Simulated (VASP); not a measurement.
# HfC: single point with PBEsol

HfC, a slab with vacuum:

```xyz
18
Lattice="3.2581 0.0000 0.0000 0.0000 3.2581 0.0000 0.0000 0.0000 34.4306" Properties=species:S:1:pos:R:3 pbc="T T T"
Hf    3.2581    0.0000    8.0824
Hf    1.6290    1.6290   10.3282
Hf    3.2581    0.0000   12.6157
Hf    1.6290    1.6290   14.9159
Hf    3.2581    0.0000   17.2153
Hf    1.6290    1.6290   19.5147
Hf    3.2581    0.0000   21.8149
Hf    1.6290    1.6290   24.1023
Hf    3.2581    0.0000   26.3482
C     1.6290    1.6290    7.9946
C     3.2581    0.0000   10.2867
C     1.6290    1.6290   12.5954
C     3.2581    0.0000   14.9079
C     1.6290    1.6290   17.2153
C     3.2581    0.0000   19.5226
C     1.6290    1.6290   21.8351
C     3.2581    0.0000   24.1439
C     1.6290    1.6290   26.4360
```

```yaml
Program: VASP 6.6.1
Task: single point
Functional: PBEsol
Potentials_or_basis: VASP PAW PBE potentials, release 64 (Hf_pv, C)
Cutoff: 520 eV
k_mesh: 10 × 10 × 1
Occupations: gaussian, width 0.1 eV
Spin: no spin polarisation
Dipole_correction: yes
Further_INCAR_settings: LREAL = Auto; ALGO = Normal; EDIFF = 1e-07; NBANDS = 78
```

```json
{
 "Largest force": "0.037 eV/Å",
 "Band gap on the k mesh": "zero (bands 63 and 64 overlap by 0.61 eV)"
}
```

Forces on the atoms (eV/Å):
```
Hf   0.000  0.000  0.037
Hf   0.000  0.000 -0.019
Hf   0.000  0.000 -0.001
Hf   0.000  0.000  0.001
Hf   0.000  0.000  0.000
Hf   0.000  0.000 -0.001
Hf   0.000  0.000  0.001
Hf   0.000  0.000  0.019
Hf   0.000  0.000 -0.037
C    0.000  0.000  0.019
C    0.000  0.000 -0.019
C    0.000  0.000 -0.002
C    0.000  0.000 -0.013
C    0.000  0.000  0.000
C    0.000  0.000  0.013
C    0.000  0.000  0.002
C    0.000  0.000  0.019
C    0.000  0.000 -0.019
```

Levels at points of the mesh, in eV from the Fermi level:
| k point | band 61 | band 62 | band 63 | band 64 | band 65 | band 66 |
| --- | --- | --- | --- | --- | --- | --- |
| (0.00, 0.00, 0.00) | 0.01 | 0.09 | 0.11 | 0.34 | 0.34 | 0.65 |
| (0.50, 0.00, 0.00) | -2.21 | -2.07 | -2.07 | 2.91 | 2.92 | 3.90 |
| (0.50, 0.50, 0.00) | -0.47 | -0.47 | -0.47 | 0.12 | 0.33 | 0.55 |

It took 63 min on 1 thread of AMD EPYC 7R13 (shared host), peak memory 0.61 GiB.

Caveat: the PAW data sets were made with another functional, which shifts forces and pressure a little; spin-orbit coupling is left out, which moves the levels of the heavy elements.
